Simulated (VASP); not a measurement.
## Hf2Si: single point with PBE

The system is Hf2Si.

```xyz
6
Lattice="0.0000 3.7935 3.7935 3.7935 0.0000 3.7935 3.7935 3.7935 0.0000" Properties=species:S:1:pos:R:3 pbc="T T T"
Hf    0.9484    0.9484    0.9484
Hf    0.9484    2.8451    2.8451
Hf    2.8451    2.8451    0.9484
Hf    2.8451    0.9484    2.8451
Si    3.7935    3.7935    3.7935
Si    5.6902    5.6902    5.6902
```

The cell was built from a structure type or drawn by symmetry, and may not be a known phase.

- Program: VASP 6.6.1
- Task: single point
- Functional: PBE
- Potentials or basis: VASP PAW PBE potentials, release 64 (Hf_pv, Si)
- Cutoff: 500 eV
- k mesh: 4 × 4 × 4
- Occupations: gaussian, width 0.1 eV
- Spin: no spin polarisation

```
Pressure               : 13.7 GPa
Band gap on the k mesh : zero (bands 24 and 25 overlap by 1.15 eV)
```

Levels at points of the mesh, in eV from the Fermi level:
| k point | band 20 | band 21 | band 22 | band 23 | band 24 | band 25 | band 26 | band 27 | band 28 | band 29 |
| --- | --- | --- | --- | --- | --- | --- | --- | --- | --- | --- |
| (0.00, 0.00, 0.00) | -2.93 | -2.93 | -0.83 | -0.83 | -0.60 | -0.60 | -0.60 | 2.61 | 3.70 | 3.70 |
| (0.50, 0.00, 0.00) | -2.49 | -1.33 | -1.33 | -0.07 | 0.55 | 0.62 | 0.62 | 1.23 | 1.23 | 1.49 |
| (0.50, 0.50, 0.00) | -1.99 | -1.67 | -1.67 | 0.12 | 0.12 | 1.23 | 1.23 | 1.24 | 1.24 | 1.37 |

It took 20 s on 1 thread of Intel(R) Xeon(R) 6975P-C (Granite Rapids), on a shared host, peak memory 0.24 GiB.

Caveat: the cell stands under pressure; spin-orbit coupling is left out, which moves the levels of the heavy elements.
